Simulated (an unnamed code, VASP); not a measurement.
One calculation of BaCaS2, two programs

INCAR

```
PREC = Accurate ; ENCUT = 520
EDIFF = 1E-7 ; ISMEAR = 0
SIGMA = 0.01 ; LREAL = False
LASPH = True ; NELM = 80
ALGO = Normal ; ISIF = 2
LWAVE = False ; LCHARG = False
GGA = PE ; NBANDS = 24
```

Contents of KPOINTS:

```
regular mesh
0
Gamma
  6 6 4
```

The input POSCAR:

```
BaCaS2
1.0
    4.4243218959      0.0000000000      0.0000000000
    0.0000000000      4.4243218959      0.0000000000
    0.0000000000      0.0000000000      6.2466410796
Ca S Ba
1 2 1
Direct
    0.0000000000      0.0000000000      0.0000000000
    0.0000000000      0.0000000000      0.5000000000
    0.5000000000      0.5000000000      0.0000000000
    0.5000000000      0.5000000000      0.5000000000
```

Input for the unnamed code:

```yaml
crystal:
  lattice:
    - [4.4243218959, 0.0, 0.0]
    - [0.0, 4.4243218959, 0.0]
    - [0.0, 0.0, 6.2466410796]
  atoms:
    - { symbol: Ca, position: [0.0, 0.0, 0.0] }
    - { symbol: S, position: [0.0, 0.0, 0.5] }
    - { symbol: Ba, position: [0.5, 0.5, 0.5] }
    - { symbol: S, position: [0.5, 0.5, 0.0] }
kpoints:
  mp_grid: { grid: [6, 6, 4] }
hamiltonian:
  xc: pbe
scf:
  occupations: { method: fixed }
  n_extra_bands: 5
output:
  forces: true
  stress: true
  eigenvalues: true
```

Alike in both runs: task single point; functional PBE; k mesh 6 × 6 × 4; no spin polarisation.

```csv
,VASP,unnamed code
version,VASP 6.6.1,unnamed code
potentials or method,"VASP PAW PBE potentials, release 64 (Ca_sv, S, Ba_sv)","plane waves, PAW"
plane-wave cutoff (eV),520,420
occupations,"gaussian, width 0.01 eV",fixed
valence electrons in the cell,32,32
```

```tsv
	VASP	unnamed code	unnamed code less VASP
gap on the k mesh at the Fermi level (eV)	2.26	2.33	+0.069
pressure (GPa)	-2.0	-2.4	-0.40
```

Spin-orbit coupling is off throughout.

Time and hardware:

|  | unnamed code | VASP |
| --- | --- | --- |
| wall time | 2.2 s | not given |
| run on | 2 threads | 1 core |
| processor | Arm Neoverse V2 | Intel Xeon 8259CL |
| launch command | `dft run input.yaml --threads 2 --pin off --max-ram 2764MiB --backend cpu --events-out ev --progress --plain --runs-dir out` | `mpirun -np 1 vasp_std > vasp.out` |

Each run was timed once on a host shared with other jobs, which can slow it. A run may also have computed things that aren't shown. The unnamed code was a development build.
